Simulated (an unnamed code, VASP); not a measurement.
In6O: VASP beside the unnamed code

```
In O
1.0
     7.03223    0.00000    0.00000
     0.00000    7.03223    0.00000
     0.00000    0.00000    7.03223
In O
6 1
Direct
  0.50000 0.50000 0.19536
  0.50000 0.50000 0.80464
  0.19536 0.50000 0.50000
  0.80464 0.50000 0.50000
  0.50000 0.19536 0.50000
  0.50000 0.80464 0.50000
  0.00000 0.00000 0.00000
```

Change from the starting cell: species swapped into the NdB6 type (Pm-3m, No. 221).

Alike in both runs: functional PBE; k mesh 3 × 3 × 3; occupations gaussian, width 0.2 eV; no spin polarisation.

The unnamed code relaxed the structure, and its values are those at the end. VASP's run is a single point on that final structure, the one shown.

|  | VASP | unnamed code |
| --- | --- | --- |
| version | VASP 6.6.1 | unnamed code |
| potentials or method | VASP PAW PBE potentials, release 64 (In_d, O), cutoff 600 eV | scalar-relativistic, plane waves, PAW |
| valence electrons in the cell | 84 | 84 |

The unnamed code gave:

- gap on the k mesh at the Fermi level (eV): none
- pressure (GPa): 0.5
- rms of the force components (eV/Å): 0.010

Task: What did VASP give for the same quantities?

Result: gap on the k mesh at the Fermi level (eV): none; pressure (GPa): 0.5; rms of the force components (eV/Å): 0.011.

A gap of «none» marks a metal or a gap that the smearing closes. The functional is the same, so the differences come from potentials, cutoffs and numerics.

Cost of the runs:

- unnamed code: 27 s of wall time on 1 thread of an Intel Xeon 6975P-C (Granite Rapids), started by `dft run input.yaml --threads 1 --pin off --max-ram 2560MiB --backend cpu --events-out ev --progress --plain --runs-dir out`.

Each run was timed once on a shared host, so it is rough. The unnamed code's time covers its whole relaxation, of 11 steps. The unnamed code was a development build. These times show the scale of the cost.
